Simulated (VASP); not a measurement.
# BN (P6_3/mmc) in VASP: a series of runs

The runs below take BN through single point, with PBE.

All numbers are computed with VASP 6.6.1; they aren't measurements. Logs are shortened: lines on timing, memory, paths and dates and some standing lists are left out, and cuts for length are marked.

## Step 1: The cell of the first run

The structure is hexagonal, space group P6_3/mmc (No. 194). Conventional cell: a = 2.583 Å, b = 2.583 Å, c = 7.893 Å, α = 90.00°, β = 90.00°, γ = 120.00°. B (site symmetry -6m2) has 3 N at 1.49 Å within 2.0 Å. Within 2.0 Å of N (site symmetry -6m2) lie 3 B at 1.49 Å.

## Step 2: Single point, PBE

INCAR reads:

```
SYSTEM = BN
ALGO = Normal
EDIFF = 1E-6
ENCUT = 600
GGA = PE
GGA_COMPAT = .FALSE.
ISIF = 2
ISMEAR = 0
LASPH = .TRUE.
LCHARG = .TRUE.
LELF = .TRUE.
LREAL = .FALSE.
LVHAR = .TRUE.
LWAVE = .FALSE.
NBANDS = 16
NELM = 120
PREC = Accurate
SIGMA = 0.05
```

KPOINTS reads:

```
k-points
0
G
  12 12 4
  0 0 0
```

POSCAR reads:

```
BN
1.0
    2.5829775685      0.0000000000      0.0000000000
   -1.2914887843      2.2369241917      0.0000000000
    0.0000000000      0.0000000000      7.8925394953
B N
2 2
Direct
    0.3333333333      0.6666666667      0.2500000000
    0.6666666667      0.3333333333      0.7500000000
    0.3333333333      0.6666666667      0.7500000000
    0.6666666667      0.3333333333      0.2500000000
```

Potentials or basis: VASP PAW PBE potentials, release 64 (B, N).

Run with:

```bash
$ cat potpaw_PBE.64/B/POTCAR potpaw_PBE.64/N/POTCAR > POTCAR
$ mpirun -np 1 vasp_std > vasp.out
```

OUTCAR:

```text
SYSTEM = BN
   EDIFF = 1E-6
   ENCUT = 600
   GGA = PE
   ISIF = 2
   ISMEAR = 0
   LASPH = .TRUE.
   LREAL = .FALSE.
   NELM = 120
   PREC = Accurate

 ion  position               nearest neighbor table
   1  0.333  0.667  0.250-   4 1.49   4 1.49   4 1.49
   2  0.667  0.333  0.750-   3 1.49   3 1.49   3 1.49
   3  0.333  0.667  0.750-   2 1.49   2 1.49   2 1.49
   4  0.667  0.333  0.250-   1 1.49   1 1.49   1 1.49

  LATTYP: Found a hexagonal cell.
 ALAT       =     2.5829775685
 C/A-ratio  =     3.0555973817

  Lattice vectors:

 A1 = (   2.5829775685,   0.0000000000,   0.0000000000)
 A2 = (  -1.2914887843,   2.2369241917,   0.0000000000)
 A3 = (   0.0000000000,   0.0000000000,   7.8925394953)

Analysis of symmetry for initial positions (statically):
=====================================================================
 Subroutine PRICEL returns:
 Original cell was already a primitive cell.

 Routine SETGRP: Setting up the symmetry group for a
 hexagonal supercell.

 Subroutine GETGRP returns: Found 24 space group operations
 (whereof 12 operations were pure point group operations)
 out of a pool of 24 trial point group operations.

The static configuration has the point symmetry D_3d.
 The point group associated with its full space group is D_6h.

Analysis of symmetry for dynamics (positions and initial velocities):
=====================================================================
 Subroutine PRICEL returns:
 Original cell was already a primitive cell.

 Routine SETGRP: Setting up the symmetry group for a
 hexagonal supercell.

 Subroutine GETGRP returns: Found 24 space group operations
 (whereof 12 operations were pure point group operations)
 out of a pool of 24 trial point group operations.

The dynamic configuration has the point symmetry D_3d.
 The point group associated with its full space group is D_6h.

 Subroutine INISYM returns: Found 24 space group operations
 (whereof 12 operations are pure point group operations),
 and found     1 'primitive' translations

----------------------------------------------------------------------------------------

                                     Primitive cell

  volume of cell :      45.6025

  direct lattice vectors                    reciprocal lattice vectors
     2.582977569  0.000000000  0.000000000     0.387150091  0.223521209  0.000000000
    -1.291488784  2.236924192  0.000000000     0.000000000  0.447042418  0.000000000
     0.000000000  0.000000000  7.892539495     0.000000000  0.000000000  0.126701932

  length of vectors
     2.582977569  2.582977569  7.892539495     0.447042418  0.447042418  0.126701932

  position of ions in fractional coordinates (direct lattice)
     0.333333333  0.666666667  0.250000000
     0.666666667  0.333333333  0.750000000
     0.333333333  0.666666667  0.750000000
     0.666666667  0.333333333  0.250000000

  ion indices of the primitive-cell ions
   primitive index   ion index
                 1           1
                 2           2
                 3           3
                 4           4

----------------------------------------------------------------------------------------

 KPOINTS: k-points

Automatic generation of k-mesh.
 Grid dimensions read from file:
 generate k-points for:   12   12    4

 Generating k-lattice:

  Cartesian coordinates                     Fractional coordinates (reciprocal lattice)
     0.032262508  0.018626767  0.000000000     0.083333333 -0.000000000  0.000000000
     0.000000000  0.037253535  0.000000000     0.000000000  0.083333333  0.000000000
     0.000000000  0.000000000  0.031675483     0.000000000  0.000000000  0.250000000

  Length of vectors
     0.037253535  0.037253535  0.031675483

  Shift w.r.t. Gamma in fractional coordinates (k-lattice)
     0.000000000  0.000000000  0.000000000

 Subroutine IBZKPT returns following result:
 ===========================================

 Found     57 irreducible k-points:

 Following reciprocal coordinates:
            Coordinates               Weight
  0.000000  0.000000  0.000000      1.000000
  0.083333  0.000000  0.000000      6.000000
  0.166667  0.000000  0.000000      6.000000
  0.250000  0.000000  0.000000      6.000000
  0.333333  0.000000  0.000000      6.000000
  0.416667  0.000000  0.000000      6.000000
[... 16 lines left out ...]
  0.250000  0.000000  0.250000     12.000000
  0.333333  0.000000  0.250000     12.000000
 [... further k-points ...]
   k-points           NKPTS =     57   k-points in BZ     NKDIM =     57   number of bands    NBANDS=     16
   number of dos      NEDOS =    301   number of ions     NIONS =      4
   total plane-waves  NPLWV =  36864
   dimension x,y,z NGX =    24 NGY =   24 NGZ =   64
   dimension x,y,z NGXF=    48 NGYF=   48 NGZF=  128
   ions per type =               2   2
   NGX,Y,Z   is equivalent  to a cutoff of  15.45, 15.45, 13.48 a.u.
   NGXF,Y,Z  is equivalent  to a cutoff of  30.89, 30.89, 26.96 a.u.
 SYSTEM =  BN
[... 36 lines left out ...]
   AEXX    =    0.0000 exact exchange contribution
   IVDW    =     0    specifies the selected vdW correction
   LEPSILON=     F    determine dielectric tensor
   LRPA    =     F    only Hartree local field effects (RPA)
 non-spin polarized calculation
 Gauss-broadening in eV      SIGMA  =   0.05
  energy-cutoff  :      600.00
  volume of cell :       45.60
 maximum number of plane-waves:      1538
 NGX is ok and might be reduce to    24

 number of electron      16.0000002 magnetization

 Free energy of the ion-electron system (eV)
  ---------------------------------------------------
  ext. energy  EPLUGINS =         0.00000000
  ---------------------------------------------------
  free energy    TOTEN  =       -35.03711198 eV

  energy without entropy =      -35.03711198  energy(sigma->0) =      -35.03711198

 E-fermi :   0.8773     XC(G=0):  -8.7815

 val. band max:        0.6590943895   @ k =   0.3333   0.3333   0.5000
 cond. band min:       5.0067944208   @ k =   0.5000   0.0000   0.0000
 fundamental gap:      4.3477000313
 Fermi energy:         0.8772920554

 k-point     1 :       0.0000    0.0000    0.0000
  band No.  band energies     occupation
      1     -16.5004      2.00000
      2     -16.4286      2.00000
      3      -4.5459      2.00000
      4      -3.6652      2.00000
      5      -0.7750      2.00000
      6      -0.7750      2.00000
[... 8 lines left out ...]
     15      11.5114      0.00000
     16      12.3442      0.00000

 k-point     2 :       0.0833    0.0000    0.0000
  band No.  band energies     occupation
      1     -16.3753      2.00000
      2     -16.3048      2.00000
      3      -4.3756      2.00000
      4      -3.5051      2.00000
      5      -1.3131      2.00000
      6      -1.3108      2.00000
[... 8 lines left out ...]
     15      12.0211      0.00000
     16      12.0506      0.00000

 k-point     3 :       0.1667    0.0000    0.0000
  band No.  band energies     occupation
      1     -16.0076      2.00000
      2     -15.9410      2.00000
      3      -3.8722      2.00000
      4      -3.0334      2.00000
      5      -2.6645      2.00000
      6      -2.6577      2.00000
[... 8 lines left out ...]
     15      13.4449      0.00000
     16      13.4862      0.00000

 k-point     4 :       0.2500    0.0000    0.0000
  band No.  band energies     occupation
      1     -15.4250      2.00000
      2     -15.3653      2.00000
      3      -4.3556      2.00000
      4      -4.3463      2.00000
      5      -3.0624      2.00000
      6      -2.2827      2.00000
[... 8 lines left out ...]
     15      13.7148      0.00000
     16      15.5509      0.00000
[... 324 lines left out ...]
 k-point    22 :       0.1667    0.0000    0.2500
  band No.  band energies     occupation
      1     -15.9979      2.00000
      2     -15.9509      2.00000
      3      -3.7640      2.00000
      4      -3.1763      2.00000
      5      -2.6596      2.00000
      6      -2.6557      2.00000
[... 8 lines left out ...]
     15      13.4905      0.00000
     16      13.5115      0.00000

 k-point    23 :       0.2500    0.0000    0.2500
  band No.  band energies     occupation
      1     -15.4163      2.00000
      2     -15.3742      2.00000
      3      -4.3553      2.00000
      4      -4.3488      2.00000
      5      -2.9578      2.00000
      6      -2.4085      2.00000
[... 8 lines left out ...]
     15      14.7207      0.00000
     16      15.5591      0.00000

 k-point    24 :       0.3333    0.0000    0.2500
  band No.  band energies     occupation
      1     -14.6891      2.00000
      2     -14.6544      2.00000
      3      -6.0214      2.00000
      4      -6.0109      2.00000
      5      -2.8251      2.00000
      6      -2.8164      2.00000
[... 8 lines left out ...]
     15      15.6138      0.00000
     16      17.2484      0.00000

 [... further k-points ...]

------------------------ aborting loop because EDIFF is reached ----------------------------------------

  FORCE on cell =-STRESS in cart. coord.  units (eV):
  Direction    XX          YY          ZZ          XY          YZ          ZX
  --------------------------------------------------------------------------------------
  -------------------------------------------------------------------------------------
  Total       -6.2955570     -6.2955570      0.0013147      0.0000000     -0.0000000     -0.0000000
  in kB     -221.1852086   -221.1852086      0.0461884      0.0000000     -0.0000000     -0.0000000
  external PRESSURE =    -147.4414096 kB  Pullay stress =       0.0000000 kB

 VOLUME and BASIS-vectors are now :
 -----------------------------------------------------------------------------
  energy-cutoff  :      600.00
  volume of cell :       45.60
      direct lattice vectors                 reciprocal lattice vectors
     2.582977569  0.000000000  0.000000000     0.387150091  0.223521209  0.000000000
    -1.291488784  2.236924192  0.000000000     0.000000000  0.447042418  0.000000000
     0.000000000  0.000000000  7.892539495     0.000000000  0.000000000  0.126701932

 POSITION                                       TOTAL-FORCE (eV/Angst)
 -----------------------------------------------------------------------------------
     -0.00000      1.49128      1.97313        -0.000000     -0.000000      0.000000
      1.29149      0.74564      5.91940         0.000000      0.000000      0.000000
     -0.00000      1.49128      5.91940         0.000000     -0.000000      0.000000
      1.29149      0.74564      1.97313        -0.000000      0.000000      0.000000
 -----------------------------------------------------------------------------------
    total drift:                               -0.000000      0.000000      0.000000

  FREE ENERGIE OF THE ION-ELECTRON SYSTEM (eV)
  ---------------------------------------------------
  free  energy   TOTEN  =       -35.0371119762 eV

  energy  without entropy=      -35.0371119762  energy(sigma->0) =      -35.03711198
```

Wall time 41 s (1 thread of Intel Xeon 8481C, shared host); peak memory 0.19 GiB.

What came out:

- Free energy: -35.0371 eV
- Pressure: -14.7 GPa
- Band gap on the k mesh: 4.35 eV (least direct gap 4.43 eV)

Levels at points of the mesh, in eV from the valence-band top:
| k point | band 5 | band 6 | band 7 | band 8 | band 9 | band 10 | band 11 | band 12 |
| --- | --- | --- | --- | --- | --- | --- | --- | --- |
| (0.00, 0.00, 0.00) | -1.43 | -1.43 | -1.43 | -1.43 | 4.54 | 8.27 | 9.75 | 10.82 |
| (0.50, 0.00, 0.00) | -4.00 | -3.98 | -1.01 | -0.64 | 4.35 | 4.92 | 8.65 | 9.01 |
| (0.00, 0.00, 0.50) | -1.43 | -1.43 | -1.43 | -1.43 | 6.01 | 6.01 | 10.84 | 10.84 |
| (0.50, 0.00, 0.50) | -3.99 | -3.99 | -0.82 | -0.82 | 4.59 | 4.59 | 8.88 | 8.88 |

Caveat: the stress differs along the axes, from -22 to 0 GPa; this functional lacks dispersion, which binds layers or chains, so the pressure and a relaxed spacing across them are unreliable.

## Step 3: Single point, PBE

INCAR reads:

```
SYSTEM = BN
PREC = Accurate
ENCUT = 600
EDIFF = 1E-6
ISMEAR = 0
SIGMA = 0.05
LREAL = .FALSE.
LASPH = .TRUE.
NELM = 120
ALGO = Normal
ISIF = 2
LWAVE = .FALSE.
LCHARG = .FALSE.
GGA = PE
NBANDS = 16
GGA_COMPAT = .FALSE.
```

KPOINTS reads:

```
regular mesh
0
G
  12 12 4
  0 0 0
```

POSCAR reads:

```
BN
1.0
    2.3018063985      0.0000000000      0.0000000000
   -1.1509031993      1.9934228157      0.0000000000
    0.0000000000      0.0000000000      9.9384909627
B N
2 2
Direct
    0.3333333333      0.6666666667      0.2500000000
    0.6666666667      0.3333333333      0.7500000000
    0.3333333333      0.6666666667      0.7500000000
    0.6666666667      0.3333333333      0.2500000000
```

Potentials or basis: VASP PAW PBE potentials, release 64 (B, N).

Run with:

```bash
$ cat potpaw_PBE.64/B/POTCAR potpaw_PBE.64/N/POTCAR > POTCAR
$ mpirun -np 1 vasp_std > vasp.out
```

Run time: 38 s. Hardware: 1 thread of Intel Xeon 8481C, shared host; peak memory 0.18 GiB.

Results (log left out):

| Quantity | Value |
| --- | --- |
| Free energy | -33.0839 eV |
| Pressure | 60.3 GPa |
| Band gap on the k mesh | 3.73 eV (least direct gap 4.70 eV) |

Stress tensor (GPa, compression positive):
```
90.62  0.00  0.00
 0.00 90.62  0.00
 0.00  0.00 -0.26
```

Levels at points of the mesh, in eV from the valence-band top:
```tsv
k point	band 6	band 7	band 8	band 9	band 10	band 11
(0.00, 0.00, 0.00)	-0.96	-0.96	-0.96	3.73	5.90	8.09
(0.50, 0.00, 0.00)	-4.52	-1.21	-1.17	5.18	5.32	11.77
(0.00, 0.00, 0.50)	-0.96	-0.96	-0.96	4.51	4.51	10.28
(0.50, 0.00, 0.50)	-4.52	-1.19	-1.19	5.25	5.25	12.18
```

Caveat: the stress differs along the axes, from -0 to 91 GPa; this functional lacks dispersion, which binds layers or chains, so the pressure and a relaxed spacing across them are unreliable. A k mesh can miss the band edges.

## Step 4: Single point, PBE

INCAR reads:

```
ALGO = Normal ; EDIFF = 1E-6
ENCUT = 600 ; GGA = PE
GGA_COMPAT = F ; ISIF = 2
ISMEAR = 0 ; LASPH = T
LCHARG = T ; LELF = T
LREAL = F ; LVHAR = T
LWAVE = F ; NBANDS = 16
NELM = 120 ; PREC = Accurate
SIGMA = 0.05
```

KPOINTS reads:

```
k-points
0
Gamma
  12 12 4
```

POSCAR reads:

```
BN
1.0
    2.5465927562      0.0000000000      0.0000000000
   -1.2732963781      2.2054140200      0.0000000000
    0.0000000000      0.0000000000      8.1196822519
B N
2 2
Direct
    0.3333333333      0.6666666667      0.2500000000
    0.6666666667      0.3333333333      0.7500000000
    0.3333333333      0.6666666667      0.7500000000
    0.6666666667      0.3333333333      0.2500000000
```

Run with:

```bash
$ cat potpaw_PBE.64/B/POTCAR potpaw_PBE.64/N/POTCAR > POTCAR
$ mpirun -np 1 vasp_std > vasp.out
```

Run time: 62 s. Hardware: 1 thread of Intel Xeon 8481C, shared host; peak memory 0.19 GiB.

The run converged. Its results:

| Property | Result |
| --- | --- |
| Free energy | -35.1713 eV |
| Pressure | -7.5 GPa |
| Band gap on the k mesh | 4.47 eV (least direct gap 4.55 eV) |

Stress tensor (GPa, compression positive):
```
-11.22   0.00   0.00
  0.00 -11.22   0.00
  0.00   0.00  -0.09
```

Levels at points of the mesh, in eV from the valence-band top:
```
           k point  band 4  band 5  band 6  band 7  band 8  band 9  band 10  band 11  band 12  band 13
(0.00, 0.00, 0.00)   -4.61   -1.39   -1.39   -1.39   -1.39    4.48     8.03     9.99    11.17    11.17
(0.50, 0.00, 0.00)   -8.68   -4.06   -4.05   -1.01   -0.71    4.47     4.97     9.04     9.44    11.97
(0.00, 0.00, 0.50)   -5.00   -1.39   -1.39   -1.39   -1.39    5.86     5.86    11.18    11.18    11.18
(0.50, 0.00, 0.50)   -8.69   -4.06   -4.06   -0.86   -0.86    4.68     4.68     9.29     9.29    12.55
```

Caveat: the stress differs along the axes, from -11 to -0 GPa; this functional lacks dispersion, which binds layers or chains, so the pressure and a relaxed spacing across them are unreliable. A k mesh can miss the band edges.

## Step 5: Single point, PBE

INCAR reads:

```
PREC = Accurate
ENCUT = 600
EDIFF = 1E-6
ISMEAR = 0
SIGMA = 0.05
LREAL = F
LASPH = T
NELM = 120
ALGO = Normal
ISIF = 2
LWAVE = F
LCHARG = F
GGA = PE
NBANDS = 16
GGA_COMPAT = F
```

KPOINTS reads:

```
regular mesh
0
Gamma
  12 12 4
```

POSCAR reads:

```
BN
1.0
    2.3640473002      0.0000000000      0.0000000000
   -1.1820236501      2.0473250177      0.0000000000
    0.0000000000      0.0000000000      9.4220566182
B N
2 2
Direct
    0.3333333333      0.6666666667      0.2500000000
    0.6666666667      0.3333333333      0.7500000000
    0.3333333333      0.6666666667      0.7500000000
    0.6666666667      0.3333333333      0.2500000000
```

Run with:

```bash
$ cat potpaw_PBE.64/B/POTCAR potpaw_PBE.64/N/POTCAR > POTCAR
$ mpirun -np 1 vasp_std > vasp.out
```

Run time: 34 s. Hardware: 1 thread of Intel Xeon 8481C, shared host; peak memory 0.19 GiB.

The run converged. Its results:

```yaml
Free_energy: -34.2231 eV
Pressure: 39.5 GPa
Band_gap_on_the_k_mesh: 3.95 eV (least direct gap 5.06 eV)
```

Stress tensor (GPa, compression positive):
```
59.33  0.00  0.00
 0.00 59.33  0.00
 0.00  0.00 -0.27
```

Levels at points of the mesh, in eV from the valence-band top:
| k point | band 6 | band 7 | band 8 | band 9 | band 10 | band 11 |
| --- | --- | --- | --- | --- | --- | --- |
| (0.00, 0.00, 0.00) | -1.10 | -1.10 | -1.10 | 3.95 | 6.46 | 8.90 |
| (0.50, 0.00, 0.00) | -4.40 | -1.13 | -1.05 | 5.01 | 5.23 | 11.10 |
| (0.00, 0.00, 0.50) | -1.10 | -1.10 | -1.10 | 4.86 | 4.86 | 11.16 |
| (0.50, 0.00, 0.50) | -4.40 | -1.09 | -1.09 | 5.12 | 5.12 | 11.47 |

Caveat: the stress differs along the axes, from -0 to 59 GPa; this functional lacks dispersion, which binds layers or chains, so the pressure and a relaxed spacing across them are unreliable. A k mesh can miss the band edges.

## Step 6: Overview

```tsv
cell	gap on the mesh (eV)	pressure (GPa)
a = 2.583, b = 2.583, c = 7.893 Å, angles 90.0, 90.0, 120.0°, 4 atoms	4.35	-14.7
a = 2.302, b = 2.302, c = 9.938 Å, angles 90.0, 90.0, 120.0°, 4 atoms	3.73	60.3
a = 2.547, b = 2.547, c = 8.120 Å, angles 90.0, 90.0, 120.0°, 4 atoms	4.47	-7.5
a = 2.364, b = 2.364, c = 9.422 Å, angles 90.0, 90.0, 120.0°, 4 atoms	3.95	39.5
```

Alike in all rows: task single point; level PBE; potentials or basis VASP PAW PBE potentials, release 64 (B, N); no spin polarisation; k mesh 12 × 12 × 4; cutoff (eV) 600; smearing gaussian 0.05 eV.

Caveats: this functional lacks dispersion, which binds layers or chains, so the pressure and a relaxed spacing across them are unreliable; the stress differs along the axes, from -22 to 0 GPa (at least some runs); the stress differs along the axes, from -0 to 91 GPa (at least some runs); the stress differs along the axes, from -11 to -0 GPa (at least some runs); the stress differs along the axes, from -0 to 59 GPa (at least some runs).

Absolute energies hang on the potentials; compare differences alone.
